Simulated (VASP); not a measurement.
Input of a VASP 6.6.1 run:

The input INCAR:

```
SYSTEM = SmAu
  PREC = Accurate
  ENCUT = 600
  EDIFF = 1E-6
  ISMEAR = -1
  SIGMA = 0.05
  LREAL = .FALSE.
  LASPH = .TRUE.
  NELM = 200
  ALGO = Normal
  ISIF = 2
  LWAVE = .FALSE.
  LCHARG = .TRUE.
  ISPIN = 2
  MAGMOM = 5 0
  LORBIT = 11
  LMAXMIX = 6
  GGA = PS
  LELF = .TRUE.
  LVHAR = .TRUE.
  NBANDS = 24
  GGA_COMPAT = .FALSE.
```

File KPOINTS:

```
regular mesh
0
G
  6 6 6
  0 0 0
```

POSCAR

```
SmAu
1.0
    3.6210000000      0.0000000000      0.0000000000
    0.0000000000      3.6210000000      0.0000000000
    0.0000000000      0.0000000000      3.6210000000
Sm Au
1 1
Direct
    0.5000000000      0.5000000000      0.5000000000
    0.0000000000      0.0000000000      0.0000000000
```

Potentials or basis: VASP PAW PBE potentials, release 64 (Sm, Au).

Run with:

```console
$ cat potpaw_PBE.64/Sm/POTCAR potpaw_PBE.64/Au/POTCAR > POTCAR
$ mpirun -np 1 vasp_std > vasp.out
```

**Question.** Estimate the pressure.

**Answer.** 1.1 GPa.

**Question.** What does it give for the site moments?

**Answer.** Sm +5.52; Au +0.06 μB.

**Question.** What does it give for the net moment?

**Answer.** 6.08 μB per cell.

Caveat: the magnetic or orbital state may not be the lowest; the PAW data sets were made with another functional, which shifts forces and pressure a little. The state reached can hang on the start; a lower one may exist.

The PBEsol single point behind this (2 atoms in its input) took 1.8 min (wall time) on one MPI rank of AMD EPYC 7R13 (Zen 3). The host was shared with other jobs.
